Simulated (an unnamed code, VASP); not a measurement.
**Two plane-wave programs on Cr**

```
CELL_PARAMETERS angstrom
-0.01743 1.81563 1.81066
1.83101 -0.01704 1.81027
1.85590 1.84013 -0.04193
ATOMIC_POSITIONS crystal
Cr 0.00000 0.00000 0.00000
```

Alike in both runs: task single point; functional PBE; k mesh 10 × 10 × 10; occupations fermi-dirac, width 0.05 eV; collinear spin; fixed moment 3.8 μB.

|  | VASP | unnamed code |
| --- | --- | --- |
| version | VASP 6.6.1 | unnamed code |
| potentials or method | VASP PAW PBE potentials, release 64 (Cr_pv) | unnamed-code PAW |
| plane-wave cutoff (eV) | 520 | 420 |
| valence electrons in the cell | 12 | 14 |

The unnamed code gave:

| Quantity | Value |
| --- | --- |
| net moment per atom (μB) | 3.80 |
| size of the moment on the site where the two differ most (μB) | 3.30 |

Question: What did VASP give for the same quantities?

Answer: net moment per atom (μB): 3.80; size of the moment on the site where the two differ most (μB): 3.48.

Site moments also hang on the region over which each program counts them. VASP's potentials hold 12 valence electrons a cell and the unnamed code's 14, so a difference there can come from the potentials and not from the codes.

Time and hardware:

|  | VASP | unnamed code |
| --- | --- | --- |
| wall time | not given | 5.2 s |
| run on | 1 core | 2 threads |
| processor | Intel Xeon 6975P-C (Granite Rapids) | Arm Neoverse V2 |
| launch command | `mpirun -np 1 vasp_std > vasp.out` | `dft run input.yaml --threads 2 --pin off --max-ram 5632MiB --backend cpu --events-out ev --progress --plain --runs-dir out` |

Each run was timed once on a host shared with other jobs, which can slow it. A run may also have computed things that aren't shown. The unnamed code was a development build. These times show the scale of the cost.
